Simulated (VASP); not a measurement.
# C: single point with LDA

Crystal: C.

```
C
1.0
     2.54776    0.00000    0.00000
    -1.27388    2.20642    0.00000
     0.00000    0.00000    7.83066
C
8
Direct
  0.00000 0.00000 0.08709
  0.00000 0.00000 0.58709
  0.00000 0.00000 0.41291
  0.00000 0.00000 0.91291
  0.33333 0.66667 0.16009
  0.66667 0.33333 0.66009
  0.33333 0.66667 0.33991
  0.66667 0.33333 0.83991
```

This cell differs from its parent crystal: atoms displaced along a vibrational mode, the cell strained.

```json
{
  "Program": "VASP 6.6.1",
  "Task": "single point",
  "Functional": "LDA",
  "Potentials or basis": "VASP PAW LDA potentials, release 64 (C_h)",
  "Cutoff": "1300 eV",
  "k mesh": "12 × 12 × 4",
  "Occupations": "gaussian, width 0.05 eV",
  "Spin": "no spin polarisation"
}
```

```json
{"Pressure": "13.7 GPa", "Largest force": "5.713 eV/Å", "Band gap on the k mesh": "3.01 eV"}
```

Forces on the atoms (eV/Å):
```
C    0.000  0.000  5.713
C    0.000  0.000  5.713
C    0.000  0.000 -5.713
C    0.000  0.000 -5.713
C    0.000  0.000 -4.373
C    0.000  0.000 -4.373
C    0.000  0.000  4.373
C    0.000  0.000  4.373
```

Stress tensor (GPa, compression positive):
```
-27.94   0.00   0.00
  0.00 -27.94   0.00
  0.00   0.00  97.06
```

Levels at points of the mesh, in eV from the valence-band top:
| k point | band 12 | band 13 | band 14 | band 15 | band 16 | band 17 | band 18 | band 19 | band 20 | band 21 |
| --- | --- | --- | --- | --- | --- | --- | --- | --- | --- | --- |
| (0.00, 0.00, 0.00) | -2.95 | -2.95 | -2.60 | 0.00 | 0.00 | 3.01 | 3.01 | 6.05 | 6.05 | 6.47 |
| (0.50, 0.00, 0.00) | -6.02 | -5.81 | -5.78 | -5.08 | -2.75 | 3.03 | 4.26 | 5.01 | 5.52 | 5.98 |
| (0.00, 0.00, 0.50) | -4.07 | -1.28 | -1.28 | -1.28 | -1.28 | 4.46 | 4.46 | 4.46 | 4.46 | 6.55 |
| (0.50, 0.00, 0.50) | -7.28 | -6.25 | -6.25 | -3.96 | -3.96 | 3.46 | 3.46 | 6.29 | 6.29 | 7.01 |

Wall time 2.3 min on 1 thread of Intel(R) Xeon(R) 6975P-C (Granite Rapids), with other jobs on the host, peak memory 0.32 GiB.

Caveat: the cell differs from its parent crystal (atoms displaced along a vibrational mode, the cell strained); the stress differs along the axes, from -28 to 97 GPa; forces of over 1 eV/Å act on the atoms, so gaps and moduli don't describe the material at rest. A k mesh can miss the band edges.
